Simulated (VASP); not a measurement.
# HfSiO4 (P6_3mc) in VASP: relaxation of cell and atoms with PBE

Aim: the relaxation of cell and atoms of HfSiO4 with PBE.

Program: VASP 6.6.1. These are calculated values, not measurements. Logs are shortened: lines on timing, memory, paths and dates and some standing lists are left out, and cuts for length are marked.

### Step 1. The cell of the first run

It takes space group P6_3mc (No. 186, hexagonal). The conventional cell has a = 5.836 Å, b = 5.836 Å, c = 9.512 Å, α = 90.00°, β = 90.00°, γ = 120.00°. Within 2.6 Å of Hf (site symmetry 3m) lie 4 O at 1.94 Å. Si (site symmetry 3m) has 4 O at 1.63 Å within 2.2 Å. Within 2.2 Å of O (site symmetry 3m) lie 1 Si at 1.63 Å and 1 Hf at 1.94 Å. O (site symmetry m) has 1 Si at 1.63 Å and 1 Hf at 1.94 Å within 2.2 Å.

### Step 2. Relaxation of cell and atoms, PBE

Contents of INCAR:

```
SYSTEM = HfSiO4
PREC = Accurate
ENCUT = 600
EDIFF = 1E-7
ISMEAR = 0
SIGMA = 0.02
LREAL = .FALSE.
LASPH = .TRUE.
NELM = 120
ALGO = Normal
ISIF = 3
LWAVE = .FALSE.
LCHARG = .FALSE.
GGA = PE
IBRION = 2
NSW = 100
EDIFFG = -0.01
GGA_COMPAT = .FALSE.
NELMIN = 4
```

Contents of KPOINTS:

```
Automatic mesh
0
G
  6 6 4
  0 0 0
```

Contents of POSCAR:

```
HfSiO4
1.0
    5.8359202356      0.0000000000      0.0000000000
   -2.9179601178      5.0540551785      0.0000000000
    0.0000000000      0.0000000000      9.5118211615
Hf Si O
2 2 8
Direct
    0.3333333333      0.6666666667      0.4379053849
    0.6666666667      0.3333333333      0.9379053849
    0.3333333333      0.6666666667      0.0624405838
    0.6666666667      0.3333333333      0.5624405838
    0.3333333333      0.6666666667      0.2339183260
    0.6666666667      0.3333333333      0.7339183260
    0.4854643402      0.9709286803      0.0052452351
    0.5145356598      0.4854643402      0.5052452351
    0.0290713197      0.5145356598      0.0052452351
    0.5145356598      0.0290713197      0.5052452351
    0.4854643402      0.5145356598      0.0052452351
    0.9709286803      0.4854643402      0.5052452351
```

Potentials or basis: VASP PAW PBE potentials, release 64 (Hf_pv, Si, O).

Started as:

```
$ cat potpaw_PBE.64/Hf_pv/POTCAR potpaw_PBE.64/Si/POTCAR potpaw_PBE.64/O/POTCAR > POTCAR
$ mpirun -np 1 vasp_std > vasp.out
```

OUTCAR:

```text
SYSTEM = HfSiO4
   PREC = Accurate
   ENCUT = 600
   EDIFF = 1E-7
   ISMEAR = 0
   LREAL = .FALSE.
   LASPH = .TRUE.
   NELM = 120
   ISIF = 3
   GGA = PE
   IBRION = 2
   NSW = 100
   EDIFFG = -0.01
   NELMIN = 4

 ion  position               nearest neighbor table
   1  0.333  0.667  0.438-   5 1.94  12 1.94   8 1.94  10 1.94
   2  0.667  0.333  0.938-   6 1.94   9 1.94  11 1.94   7 1.94
   3  0.333  0.667  0.062-   5 1.63   9 1.63   7 1.63  11 1.63
   4  0.667  0.333  0.562-   6 1.63  12 1.63  10 1.63   8 1.63
   5  0.333  0.667  0.234-   3 1.63   1 1.94
   6  0.667  0.333  0.734-   4 1.63   2 1.94
   7  0.485  0.971  0.005-   3 1.63   2 1.94
   8  0.515  0.485  0.505-   4 1.63   1 1.94
   9  0.029  0.515  0.005-   3 1.63   2 1.94
  10  0.515  0.029  0.505-   4 1.63   1 1.94
  11  0.485  0.515  0.005-   3 1.63   2 1.94
  12  0.971  0.485  0.505-   4 1.63   1 1.94

  LATTYP: Found a hexagonal cell.
 ALAT       =     5.8359202356
 C/A-ratio  =     1.6298751144

  Lattice vectors:

 A1 = (   5.8359202356,   0.0000000000,   0.0000000000)
 A2 = (  -2.9179601178,   5.0540551785,   0.0000000000)
 A3 = (   0.0000000000,   0.0000000000,   9.5118211615)

Analysis of symmetry for initial positions (statically):
=====================================================================
 Subroutine PRICEL returns:
 Original cell was already a primitive cell.

 Routine SETGRP: Setting up the symmetry group for a
 hexagonal supercell.

 Subroutine GETGRP returns: Found 12 space group operations
 (whereof  6 operations were pure point group operations)
 out of a pool of 24 trial point group operations.

The static configuration has the point symmetry C_3v.
 The point group associated with its full space group is C_6v.

Analysis of symmetry for dynamics (positions and initial velocities):
=====================================================================
 Subroutine PRICEL returns:
 Original cell was already a primitive cell.

 Routine SETGRP: Setting up the symmetry group for a
 hexagonal supercell.

 Subroutine GETGRP returns: Found 12 space group operations
 (whereof  6 operations were pure point group operations)
 out of a pool of 24 trial point group operations.

The dynamic configuration has the point symmetry C_3v.
 The point group associated with its full space group is C_6v.

 Subroutine INISYM returns: Found 12 space group operations
 (whereof  6 operations are pure point group operations),
 and found     1 'primitive' translations

----------------------------------------------------------------------------------------
[... 101 lines left out ...]
   ISTART =      0    job   : 0-new  1-cont  2-samecut
   ICHARG =      2    charge: 1-file 2-atom 10-const
   ISPIN  =      1    spin polarized calculation?
   LNONCOLLINEAR =      F non collinear calculations
   LSORBIT =      F    spin-orbit coupling
   LASPH  =      T    aspherical Exc in radial PAW
   ENCUT  =  600.0 eV  44.10 Ry    6.64 a.u.  11.66 11.66 19.00*2*pi/ulx,y,z
   NELM   =    120;   NELMIN=  4; NELMDL= -5     # of ELM steps
   EDIFF  = 0.1E-06   stopping-criterion for ELM
   LREAL  =      F    real-space projection
   EDIFFG = -.1E-01   stopping-criterion for IOM
   NSW    =    100    number of steps for IOM
   IBRION =      2    ionic relax: 0-MD 1-quasi-New 2-CG
   NFREE  =      1    steps in history (QN), initial steepest desc. (CG)
   ISIF   =      3    stress and relaxation
   ISYM   =      2    0-nonsym 1-usesym 2-fastsym
   POTIM  = 0.5000    time-step for ionic-motion
   TEBEG  =    0.0;   TEEND  =   0.0 temperature during run
   PSTRESS=    0.0 pullay stress
   NELECT =      76.0000    total number of electrons
   NUPDOWN=      -1.0000    fix difference up-down
   EMIN   =  10.00;   EMAX   =-10.00  energy-range for DOS
   EFERMI =   0.00;   METHOD = LEGACY
   ISMEAR =     0;   SIGMA  =   0.02  broadening in eV -4-tet -1-fermi 0-gaus
   EFERMI_NEDOS =   21; number of points for ismear=-14 and -15
   IALGO  =     38    algorithm
   IMIX   =      4    mixing-type and parameters
     AMIX     =   0.40;   BMIX     =  1.00
     AMIX_MAG =   1.60;   BMIX_MAG =  1.00
  volume/ion in A,a.u.               =      23.38       157.77
  Fermi-wavevector in a.u.,A,eV,Ry     =   1.059274  2.001738 15.266576  1.122062
  Thomas-Fermi vector in A             =   2.194614
   LORBIT       =      0    0 simple, 1 ext, 2 COOP (PROOUT), +10 PAW based schemes
   GGA     = PE    functional components
   LHFCALC =     F    Hartree Fock is set to
   AEXX    =    0.0000 exact exchange contribution
   IVDW    =     0    specifies the selected vdW correction
   LEPSILON=     F    determine dielectric tensor
   LRPA    =     F    only Hartree local field effects (RPA)
 conjugate gradient relaxation of ions
 non-spin polarized calculation
 Gauss-broadening in eV      SIGMA  =   0.02
  energy-cutoff  :      600.00
  volume of cell :      280.55
 maximum number of plane-waves:      9398
 NGX is ok and might be reduce to    48
   NGX = 23   NGY = 23   NGZ = 37

--------------------------------------- Ionic step        1  -------------------------------------------

 number of electron      75.9999999 magnetization

 Free energy of the ion-electron system (eV)
  ---------------------------------------------------
  ext. energy  EPLUGINS =         0.00000000
  ---------------------------------------------------
  free energy    TOTEN  =      -107.37276843 eV

  energy without entropy =     -107.37276843  energy(sigma->0) =     -107.37276843

------------------------ aborting loop because EDIFF is reached ----------------------------------------

  FORCE on cell =-STRESS in cart. coord.  units (eV):
  Direction    XX          YY          ZZ          XY          YZ          ZX
  --------------------------------------------------------------------------------------
  -------------------------------------------------------------------------------------
  Total       -0.4497782     -0.4497782     -0.4969838      0.0000000      0.0000000      0.0000000
  in kB       -2.5685971     -2.5685971     -2.8381792      0.0000000      0.0000000      0.0000000
  external PRESSURE =      -2.6584578 kB  Pullay stress =       0.0000000 kB
[... 171 lines left out ...]
--------------------------------------- Ionic step        5  -------------------------------------------

 number of electron      75.9999998 magnetization

 Free energy of the ion-electron system (eV)
  ---------------------------------------------------
  ext. energy  EPLUGINS =         0.00000000
  ---------------------------------------------------
  free energy    TOTEN  =      -107.37555061 eV

  energy without entropy =     -107.37555061  energy(sigma->0) =     -107.37555061

 E-fermi :  -2.2324     XC(G=0):  -6.7018

 val. band max:       -2.3901000831   @ k =   0.0000   0.0000   0.0000
 cond. band min:       2.4023434202   @ k =   0.0000   0.0000   0.0000
 fundamental gap:      4.7924435033
 Fermi energy:        -2.2323848993

 k-point     1 :       0.0000    0.0000    0.0000
  band No.  band energies     occupation
      1     -31.1461      2.00000
      2     -31.1439      2.00000
      3     -31.1437      2.00000
      4     -31.1437      2.00000
      5     -31.1434      2.00000
      6     -31.1434      2.00000
[... 1036 lines left out ...]
  FREE ENERGIE OF THE ION-ELECTRON SYSTEM (eV)
  ---------------------------------------------------
  free  energy   TOTEN  =      -107.3755506099 eV

  energy  without entropy=     -107.3755506099  energy(sigma->0) =     -107.37555061

 reached required accuracy - stopping structural energy minimisation
```

OSZICAR:

```text
N       E                     dE             d eps       ncg     rms          rms(c)
DAV:   1     0.638742992854E+03    0.63874E+03   -0.41408E+04  2018   0.166E+03
DAV:   2    -0.634049822454E+02   -0.70215E+03   -0.68971E+03  2550   0.381E+02
DAV:   3    -0.125986616054E+03   -0.62582E+02   -0.62449E+02  2065   0.118E+02
[... 54 lines left out ...]
DAV:   4    -0.107375552401E+03    0.61356E-05   -0.17012E-05  2317   0.210E-02    0.259E-02
DAV:   5    -0.107375552185E+03    0.21596E-06   -0.95446E-07  2199   0.440E-03    0.250E-02
DAV:   6    -0.107375551807E+03    0.37710E-06   -0.73605E-08  1687   0.133E-03    0.182E-02
DAV:   7    -0.107375550621E+03    0.11868E-05   -0.88089E-07  2242   0.364E-03    0.971E-03
DAV:   8    -0.107375550610E+03    0.10675E-07   -0.39956E-08  1441   0.102E-03
   5 F= -.10737555E+03 E0= -.10737555E+03  d E =-.580717E-04
```

It took 18 min on 1 thread of Oxide Virtual Turin-like, shared host; peak memory 0.63 GiB.

What came out:

```yaml
Free_energy: -107.3756 eV
Relaxed_volume: 23.32 Å³/atom
Relaxed_cell: a = 5.831 Å, b = 5.831 Å, c = 9.503 Å, α = 90.00°, β = 90.00°, γ = 120.00°
Space_group_after_relaxing_to_0.1_Å: P6_3mc (No. 186)
Energy_gained_by_relaxing: 0.2 meV/atom
Ionic_steps: 5
Pressure_after_relaxing: 0.0 GPa
Band_gap_on_the_k_mesh: 4.79 eV
```

Forces on the atoms (eV/Å):
```
Hf   0.000  0.000  0.002
Hf   0.000  0.000  0.002
Si   0.000  0.000 -0.002
Si   0.000  0.000 -0.002
O    0.000  0.000  0.001
O    0.000  0.000  0.001
O    0.000  0.000  0.000
O    0.000  0.000  0.000
O    0.000  0.000  0.000
O    0.000  0.000  0.000
O    0.000  0.000  0.000
O    0.000  0.000  0.000
```

Step by step:
```tsv
step	energy change (eV)	largest force (eV/Å)	pressure (GPa)	volume (Å³)
1	0.0000	0.1884	-0.27	280.55
2	0.0077	0.4030	0.32	278.98
3	-0.0027	0.0110	-0.08	280.02
4	-0.0027	0.0110	0.09	279.60
5	-0.0028	0.0024	0.00	279.81
```

Final structure:
```
CELL_PARAMETERS angstrom
5.83097 0.00000 0.00000
-2.91549 5.04977 0.00000
0.00000 0.00000 9.50269
ATOMIC_POSITIONS crystal
Hf 0.33333 0.66667 0.43791
Hf 0.66667 0.33333 0.93791
Si 0.33333 0.66667 0.06243
Si 0.66667 0.33333 0.56243
O 0.33333 0.66667 0.23423
O 0.66667 0.33333 0.73423
O 0.48573 0.97147 0.00515
O 0.51427 0.48573 0.50515
O 0.02854 0.51427 0.00515
O 0.51427 0.02854 0.50515
O 0.48573 0.51427 0.00515
O 0.97147 0.48573 0.50515
```

Caveat: spin-orbit coupling is left out, which moves the levels of the heavy elements.
